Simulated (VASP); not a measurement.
Write the native input for VASP 6.6.1 that does the following.

* Task: single point
* Functional: PBE
* Potentials or basis: VASP PAW PBE potentials, release 64 (Cu)
* Cutoff: 600 eV
* k mesh: 3 × 3 × 3, shifted
* Occupations: fermi-dirac, width 0.1 eV
* Spin: no spin polarisation
* Dipole correction: no
* Further INCAR settings: ALGO = Normal; EDIFF = 1e-06; NBANDS = 30

The structure of Cu lies in POSCAR:

```
Cu
1.0
    3.6300000000      0.0000000000      0.0000000000
    0.0000000000      3.6300000000      0.0000000000
    0.0000000000      0.0000000000      3.6300000000
Cu
4
Direct
    0.9743576946      0.9837459181      0.9767774549
    0.5012021397      0.4648525066      0.9994705141
    0.4894779633      0.0269216774      0.5216512300
    0.0349622024      0.5244798979      0.5021008010
```

One way to write it, as run:

INCAR

```
SYSTEM = Cu
PREC     = Accurate       ! precision mode
ENCUT    = 600            ! plane-wave cutoff, eV
EDIFF    = 1E-6           ! SCF threshold, eV
ISMEAR   = -1             ! smearing method
SIGMA    = 0.1            ! smearing width, eV
LREAL    = .FALSE.        ! projectors in reciprocal space
LASPH    = .TRUE.         ! aspherical terms in the spheres
NELM     = 120            ! most SCF steps
ALGO     = Normal         ! electronic algorithm
ISIF     = 2              ! what is computed and relaxed
LWAVE    = .FALSE.        ! write WAVECAR
LCHARG   = .FALSE.        ! write CHGCAR
GGA      = PE             ! functional
NBANDS   = 30             ! bands
GGA_COMPAT= .FALSE.
```

KPOINTS

```
Automatic mesh
0
Gamma
  3 3 3
  0.5 0.5 0.5
```

Potentials or basis: VASP PAW PBE potentials, release 64 (Cu).

Run with:

```bash
$ cat potpaw_PBE.64/Cu/POTCAR > POTCAR
$ mpirun -np 1 vasp_std > vasp.out
```

It gave:

```yaml
Pressure: 3.5 GPa
Largest_force: 1.213 eV/Å
Band_gap_on_the_k_mesh: zero (bands 22 and 23 overlap by 1.97 eV)
```

Caveat: the k points lie up to 0.58 Å⁻¹ apart, too coarse for converged energies and pressures of a metal; forces of over 1 eV/Å act on the atoms, so gaps and moduli don't describe the material at rest.

It took 27 s on 1 thread of Intel Xeon 8481C, with other jobs on the host, peak memory 0.17 GiB.
